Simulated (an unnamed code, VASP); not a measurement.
## One calculation of B4Pb, two programs

```
B Pb
1.0
    -2.45712    2.45712    2.45712
     2.45712   -2.45712    2.45712
     2.45712    2.45712   -2.45712
B Pb
4 1
Direct
  0.50000 0.50000 0.50000
  0.50000 0.00000 0.00000
  0.00000 0.00000 0.50000
  0.00000 0.50000 0.00000
  0.00000 0.00000 0.00000
```

Change from the starting cell: species swapped into the Hg4Pt type (Im-3m, No. 229).

Alike in both runs: task relaxation of cell and atoms; functional PBE; k mesh 6 × 6 × 6; occupations gaussian, width 0.1 eV; no spin polarisation.

|  | VASP | unnamed code |
| --- | --- | --- |
| version | VASP 6.6.1 | unnamed code |
| potentials or method | VASP PAW PBE potentials, release 64 (B, Pb_d) | scalar-relativistic, plane waves, PAW |
| plane-wave cutoff (eV) | 600 | 420 |
| valence electrons in the cell | 26 | 26 |

```csv
,VASP,unnamed code,unnamed code less VASP
"gap on the k mesh at the Fermi level, each at its own relaxed structure (eV)",none,none,-
relaxed volume (Å³/atom),16.32,16.47,+0.154
relaxed length of the cell vector where the two differ most in proportion (Å),4.732,4.747,+0.0149
```

A gap of «none» marks a metal or a gap that the smearing closes.

Spin-orbit coupling is off throughout. Noted on VASP's run: the volume moved by over 15 %.

Cost of the runs:

- unnamed code: 7 s of wall time on 1 thread of an Intel Xeon 6975P-C (Granite Rapids), started by `dft run input.yaml --threads 1 --pin off --max-ram 2048MiB --backend cpu --events-out ev --progress --plain --runs-dir out`.

Each run was timed once on a host shared with other jobs, which can slow it. The unnamed code's time covers its whole relaxation, of 8 steps. The unnamed code was a development build. These times show the scale of the cost.
